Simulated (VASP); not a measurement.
# GaBiO2 (P-6m2) in VASP: single point with PBE

Aim: the single point of GaBiO2 with PBE.

Program: VASP 6.6.1. These are calculated values, not measurements. Logs are shortened: lines on timing, memory, paths and dates and some standing lists are left out, and cuts for length are marked.

## 1. The cell of the first run

The structure is hexagonal, space group P-6m2 (No. 187). Conventional cell: a = 3.137 Å, b = 3.137 Å, c = 7.128 Å, α = 90.00°, β = 90.00°, γ = 120.00°. Ga (site symmetry -6m2) has 6 O at 2.16 Å within 2.9 Å. Bi (site symmetry -6m2) has 2 O at 2.39 Å and 6 Bi at 3.14 Å within 3.2 Å. Within 2.9 Å of O (site symmetry 3m) lie 3 Ga at 2.16 Å and 1 O at 2.35 Å and 1 Bi at 2.39 Å.

The cell was generated, and may not be a known phase.

## 2. Single point, PBE

INCAR

```
SYSTEM = GaBiO2
PREC = Accurate
ENCUT = 600
EDIFF = 1E-6
ISMEAR = 0
SIGMA = 0.15
LREAL = .FALSE.
LASPH = .TRUE.
NELM = 120
ALGO = Normal
ISIF = 2
LWAVE = .FALSE.
LCHARG = .FALSE.
GGA = PE
NBANDS = 28
GGA_COMPAT = .FALSE.
```

KPOINTS

```
Automatic mesh
0
G
  5 5 2
  0 0 0
```

POSCAR

```
GaBiO2
1.0
    3.1369425983      0.0000000028      0.0000000000
   -1.5684713016      2.7166719790      0.0000000000
    0.0000000000      0.0000000000      7.1280078220
Ga Bi O
1 1 2
Direct
    0.0000000000      0.0000000000      0.5000000000
    0.6666666667      0.3333333333      0.0000000000
    0.6666666667      0.3333333333      0.6644956484
    0.6666666667      0.3333333333      0.3355043516
```

Potentials or basis: VASP PAW PBE potentials, release 64 (Ga_d, Bi_d, O).

Command:

```sh
cat potpaw_PBE.64/Ga_d/POTCAR potpaw_PBE.64/Bi_d/POTCAR potpaw_PBE.64/O/POTCAR > POTCAR
mpirun -np 1 vasp_std > vasp.out
```

OUTCAR:

```text
SYSTEM = GaBiO2
   PREC = Accurate
   ENCUT = 600
   EDIFF = 1E-6
   ISMEAR = 0
   LREAL = .FALSE.
   LASPH = .TRUE.
   NELM = 120
   ISIF = 2
   GGA = PE

 ion  position               nearest neighbor table
   1  0.000  0.000  0.500-   3 2.16   4 2.16   3 2.16   4 2.16   3 2.16   4 2.16
   2  0.667  0.333  0.000-   3 2.39   4 2.39
   3  0.667  0.333  0.664-   1 2.16   1 2.16   1 2.16   2 2.39
   4  0.667  0.333  0.336-   1 2.16   1 2.16   1 2.16   2 2.39

  LATTYP: Found a hexagonal cell.
 ALAT       =     3.1369425983
 C/A-ratio  =     2.2722786913

  Lattice vectors:

 A1 = (   3.1369425983,   0.0000000028,   0.0000000000)
 A2 = (  -1.5684713016,   2.7166719790,   0.0000000000)
 A3 = (   0.0000000000,   0.0000000000,   7.1280078220)

Analysis of symmetry for initial positions (statically):
=====================================================================
 Subroutine PRICEL returns:
 Original cell was already a primitive cell.

 Routine SETGRP: Setting up the symmetry group for a
 hexagonal supercell.

 Subroutine GETGRP returns: Found 12 space group operations
 (whereof 12 operations were pure point group operations)
 out of a pool of 24 trial point group operations.

The static configuration has the point symmetry D_3h.

Analysis of symmetry for dynamics (positions and initial velocities):
=====================================================================
 Subroutine PRICEL returns:
 Original cell was already a primitive cell.

 Routine SETGRP: Setting up the symmetry group for a
 hexagonal supercell.

 Subroutine GETGRP returns: Found 12 space group operations
 (whereof 12 operations were pure point group operations)
 out of a pool of 24 trial point group operations.

The dynamic configuration has the point symmetry D_3h.

 Subroutine INISYM returns: Found 12 space group operations
 (whereof 12 operations are pure point group operations),
 and found     1 'primitive' translations

----------------------------------------------------------------------------------------

                                     Primitive cell

  volume of cell :      60.7452

  direct lattice vectors                    reciprocal lattice vectors
     3.136942598  0.000000003  0.000000000     0.318781734  0.184048720  0.000000000
    -1.568471302  2.716671979  0.000000000    -0.000000000  0.368097440  0.000000000
     0.000000000  0.000000000  7.128007822     0.000000000  0.000000000  0.140291653

  length of vectors
     3.136942598  3.136942598  7.128007822     0.368097440  0.368097440  0.140291653

  position of ions in fractional coordinates (direct lattice)
     0.000000000  0.000000000  0.500000000
     0.666666667  0.333333333  0.000000000
     0.666666667  0.333333333  0.664495648
     0.666666667  0.333333333  0.335504352

  ion indices of the primitive-cell ions
   primitive index   ion index
                 1           1
                 2           2
                 3           3
                 4           4

----------------------------------------------------------------------------------------

 KPOINTS: Automatic mesh

Automatic generation of k-mesh.
 Grid dimensions read from file:
 generate k-points for:    5    5    2

 Generating k-lattice:

  Cartesian coordinates                     Fractional coordinates (reciprocal lattice)
     0.063756347  0.036809744  0.000000000     0.200000000  0.000000000  0.000000000
    -0.000000000  0.073619488  0.000000000     0.000000000  0.200000000  0.000000000
     0.000000000  0.000000000  0.070145827     0.000000000  0.000000000  0.500000000

  Length of vectors
     0.073619488  0.073619488  0.070145827

  Shift w.r.t. Gamma in fractional coordinates (k-lattice)
     0.000000000  0.000000000  0.000000000

 Subroutine IBZKPT returns following result:
 ===========================================

 Found     10 irreducible k-points:

 Following reciprocal coordinates:
            Coordinates               Weight
  0.000000  0.000000  0.000000      1.000000
  0.200000  0.000000  0.000000      6.000000
  0.400000 -0.000000  0.000000      6.000000
  0.200000  0.200000  0.000000      6.000000
  0.400000  0.200000  0.000000      6.000000
  0.000000  0.000000  0.500000      1.000000
  0.200000  0.000000  0.500000      6.000000
  0.400000 -0.000000  0.500000      6.000000
  0.200000  0.200000  0.500000      6.000000
  0.400000  0.200000  0.500000      6.000000
   k-points           NKPTS =     10   k-points in BZ     NKDIM =     10   number of bands    NBANDS=     28
   number of dos      NEDOS =    301   number of ions     NIONS =      4
   total plane-waves  NPLWV =  47040
   dimension x,y,z NGX =    28 NGY =   28 NGZ =   60
   dimension x,y,z NGXF=    56 NGYF=   56 NGZF=  120
   ions per type =               1   1   2
   NGX,Y,Z   is equivalent  to a cutoff of  14.84, 14.84, 13.99 a.u.
   NGXF,Y,Z  is equivalent  to a cutoff of  29.68, 29.68, 27.99 a.u.
 SYSTEM =  GaBiO2
   PREC   = accura    normal or accurate (medium, high low for compatibility)
   ISTART =      0    job   : 0-new  1-cont  2-samecut
   ICHARG =      2    charge: 1-file 2-atom 10-const
   ISPIN  =      1    spin polarized calculation?
   LNONCOLLINEAR =      F non collinear calculations
   LSORBIT =      F    spin-orbit coupling
   LASPH  =      T    aspherical Exc in radial PAW
   ENCUT  =  600.0 eV  44.10 Ry    6.64 a.u.   6.27  6.27 14.24*2*pi/ulx,y,z
   NELM   =    120;   NELMIN=  2; NELMDL= -5     # of ELM steps
   EDIFF  = 0.1E-05   stopping-criterion for ELM
   LREAL  =      F    real-space projection
   EDIFFG = 0.1E-04   stopping-criterion for IOM
   NSW    =      0    number of steps for IOM
   IBRION =     -1    ionic relax: 0-MD 1-quasi-New 2-CG
   NFREE  =      0    steps in history (QN), initial steepest desc. (CG)
   ISIF   =      2    stress and relaxation
   ISYM   =      2    0-nonsym 1-usesym 2-fastsym
   POTIM  = 0.5000    time-step for ionic-motion
   TEBEG  =    0.0;   TEEND  =   0.0 temperature during run
   PSTRESS=    0.0 pullay stress
   NELECT =      40.0000    total number of electrons
   NUPDOWN=      -1.0000    fix difference up-down
   EMIN   =  10.00;   EMAX   =-10.00  energy-range for DOS
   EFERMI =   0.00;   METHOD = LEGACY
   ISMEAR =     0;   SIGMA  =   0.15  broadening in eV -4-tet -1-fermi 0-gaus
   EFERMI_NEDOS =   21; number of points for ismear=-14 and -15
   IALGO  =     38    algorithm
   IMIX   =      4    mixing-type and parameters
     AMIX     =   0.40;   BMIX     =  1.00
     AMIX_MAG =   1.60;   BMIX_MAG =  1.00
  volume/ion in A,a.u.               =      15.19       102.48
  Fermi-wavevector in a.u.,A,eV,Ry     =   1.424265  2.691471 27.599843  2.028531
  Thomas-Fermi vector in A             =   2.544775
   LORBIT       =      0    0 simple, 1 ext, 2 COOP (PROOUT), +10 PAW based schemes
   GGA     = PE    functional components
   LHFCALC =     F    Hartree Fock is set to
   AEXX    =    0.0000 exact exchange contribution
   IVDW    =     0    specifies the selected vdW correction
   LEPSILON=     F    determine dielectric tensor
   LRPA    =     F    only Hartree local field effects (RPA)
 non-spin polarized calculation
 Gauss-broadening in eV      SIGMA  =   0.15
  energy-cutoff  :      600.00
  volume of cell :       60.75
 maximum number of plane-waves:      2041
 NGX is ok and might be reduce to    28

 number of electron      40.0000011 magnetization

 Free energy of the ion-electron system (eV)
  ---------------------------------------------------
  ext. energy  EPLUGINS =         0.00000000
  ---------------------------------------------------
  free energy    TOTEN  =       -20.55904738 eV

  energy without entropy =      -20.53816129  energy(sigma->0) =      -20.54860433

 E-fermi :   6.8000     XC(G=0): -10.9502

 val. band max:        6.7966056755   @ k =   0.2000   0.0000   0.5000
 cond. band min:       6.9100254365   @ k =   0.0000   0.0000   0.0000
 fundamental gap:      0.1134197610
 Fermi energy:         6.7999845451

 k-point     1 :       0.0000    0.0000    0.0000
  band No.  band energies     occupation
      1     -16.3620      2.00000
      2     -16.2575      2.00000
      3     -16.2575      2.00000
      4     -16.0239      2.00000
      5     -16.0239      2.00000
      6     -12.6432      2.00000
[... 20 lines left out ...]
     27      16.5264      0.00000
     28      17.2017      0.00000

 k-point     2 :       0.2000    0.0000    0.0000
  band No.  band energies     occupation
      1     -16.3380      2.00000
      2     -16.2199      2.00000
      3     -16.1248      2.00000
      4     -16.0932      2.00000
      5     -16.0399      2.00000
      6     -12.3927      2.00000
[... 20 lines left out ...]
     27      16.7620      0.00000
     28      17.3529      0.00000

 k-point     3 :       0.4000   -0.0000    0.0000
  band No.  band energies     occupation
      1     -16.4103      2.00000
      2     -16.2018      2.00000
      3     -16.0655      2.00000
      4     -16.0573      2.00000
      5     -15.9030      2.00000
      6     -11.9681      2.00000
[... 20 lines left out ...]
     27      15.2690      0.00000
     28      16.8588      0.00000

 k-point     4 :       0.2000    0.2000    0.0000
  band No.  band energies     occupation
      1     -16.2619      2.00000
      2     -16.2099      2.00000
      3     -16.1636      2.00000
      4     -16.0787      2.00000
      5     -15.9617      2.00000
      6     -12.0544      2.00000
[... 144 lines left out ...]
     27      16.0703      0.00000
     28      16.7763      0.00000

 k-point     9 :       0.2000    0.2000    0.5000
  band No.  band energies     occupation
      1     -16.2618      2.00000
      2     -16.2063      2.00000
      3     -16.1637      2.00000
      4     -16.0787      2.00000
      5     -15.9604      2.00000
      6     -12.0959      2.00000
[... 20 lines left out ...]
     27      16.4830      0.00000
     28      17.0949      0.00000

 k-point    10 :       0.4000    0.2000    0.5000
  band No.  band energies     occupation
      1     -16.2716      2.00000
      2     -16.1964      2.00000
      3     -16.1126      2.00000
      4     -16.0466      2.00000
      5     -15.9602      2.00000
      6     -11.9017      2.00000
[... 20 lines left out ...]
     27      15.6597      0.00000
     28      16.8335      0.00000

------------------------ aborting loop because EDIFF is reached ----------------------------------------

  FORCE on cell =-STRESS in cart. coord.  units (eV):
  Direction    XX          YY          ZZ          XY          YZ          ZX
  --------------------------------------------------------------------------------------
  -------------------------------------------------------------------------------------
  Total        0.1849331      0.1849331      0.2314773     -0.0000000     -0.0000000      0.0000000
  in kB        4.8776810      4.8776810      6.1053003     -0.0000000     -0.0000000      0.0000000
  external PRESSURE =       5.2868874 kB  Pullay stress =       0.0000000 kB

 VOLUME and BASIS-vectors are now :
 -----------------------------------------------------------------------------
  energy-cutoff  :      600.00
  volume of cell :       60.75
      direct lattice vectors                 reciprocal lattice vectors
     3.136942598  0.000000003  0.000000000     0.318781734  0.184048720  0.000000000
    -1.568471302  2.716671979  0.000000000    -0.000000000  0.368097440  0.000000000
     0.000000000  0.000000000  7.128007822     0.000000000  0.000000000  0.140291653

 POSITION                                       TOTAL-FORCE (eV/Angst)
 -----------------------------------------------------------------------------------
      0.00000      0.00000      3.56400        -0.000000      0.000000      0.000000
      1.56847      0.90556      0.00000         0.000000     -0.000000      0.000000
      1.56847      0.90556      4.73653         0.000000      0.000000      0.022866
      1.56847      0.90556      2.39148         0.000000     -0.000000     -0.022866
 -----------------------------------------------------------------------------------
    total drift:                               -0.000000      0.000000      0.000000

  FREE ENERGIE OF THE ION-ELECTRON SYSTEM (eV)
  ---------------------------------------------------
  free  energy   TOTEN  =       -20.5590473777 eV

  energy  without entropy=      -20.5381612876  energy(sigma->0) =      -20.54860433
```

It used 38 s of CPU time on 1 thread of Intel Xeon 8481C, with other jobs on the host.

Results:

```
Free energy            : -20.5590 eV
Pressure               : 0.5 GPa
Largest force          : 0.023 eV/Å
Band gap on the k mesh : zero (bands 20 and 21 overlap by 1.54 eV)
```

Forces on the atoms (eV/Å):
```
Ga   0.000  0.000  0.000
Bi   0.000  0.000  0.000
O    0.000  0.000  0.023
O    0.000  0.000 -0.023
```

Stress tensor (GPa, compression positive):
```
0.49 0.00 0.00
0.00 0.49 0.00
0.00 0.00 0.61
```

Levels at points of the mesh, in eV from the Fermi level:
```csv
k point,band 16,band 17,band 18,band 19,band 20,band 21,band 22,band 23,band 24,band 25
"(0.00, 0.00, 0.00)",-2.84,-2.84,-2.11,-2.11,0.11,1.17,5.85,7.86,7.86,9.72
"(0.00, 0.00, 0.50)",-2.80,-2.16,-2.16,-1.98,-1.84,2.31,4.54,7.94,7.94,9.70
```

Caveat: the k points lie up to 0.46 Å⁻¹ apart, too coarse for converged energies and pressures of a metal; spin-orbit coupling is left out, which moves the levels of the heavy elements.

The gap in the log of VASP goes by the Fermi energy; the results here count the filled bands.